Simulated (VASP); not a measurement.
Crystal: Ti.

```xyz
2
Lattice="2.9500 0.0000 0.0000 -1.4750 2.5548 0.0000 0.0000 0.0000 4.6800" Properties=species:S:1:pos:R:3 pbc="T T T"
Ti    0.0000    1.7032    1.1700
Ti    1.4750    0.8516    3.5100
```

Base run:

| Property | Result |
| --- | --- |
| Program | VASP 6.6.1 |
| Functional | PBEsol |
| Potentials or basis | VASP PAW PBE potentials, release 64 (Ti_sv) |
| Cutoff | 400 eV |
| k mesh | 13 × 13 × 7 |
| Occupations | fermi-dirac, width 0.05 eV |
| Spin | no spin polarisation |

Its results: band gap on the k mesh zero (bands 12 and 13 overlap by 1.09 eV); pressure -6.6 GPa.

Question: The run is repeated on the same cell with these changes: functional from PBEsol to LDA; potentials or basis from VASP PAW PBE potentials, release 64 (Ti_sv) to VASP PAW LDA potentials, release 64 (Ti_sv). What comes out?

Answer: Band gap on the k mesh zero (bands 12 and 13 overlap by 1.06 eV); pressure -10.5 GPa.

Caveats: the cell stands under tension; the PAW data sets were made with another functional, which shifts forces and pressure a little (at least some runs).

Of two timed runs behind this (inputs of 2 atoms), the shorter took 25 s of wall time and the longer 62 s, on one MPI rank of Intel Xeon 8481C. Launch command: `mpirun -np 1 vasp_std > vasp.out`. The hosts were shared with other jobs, which can slow a run.
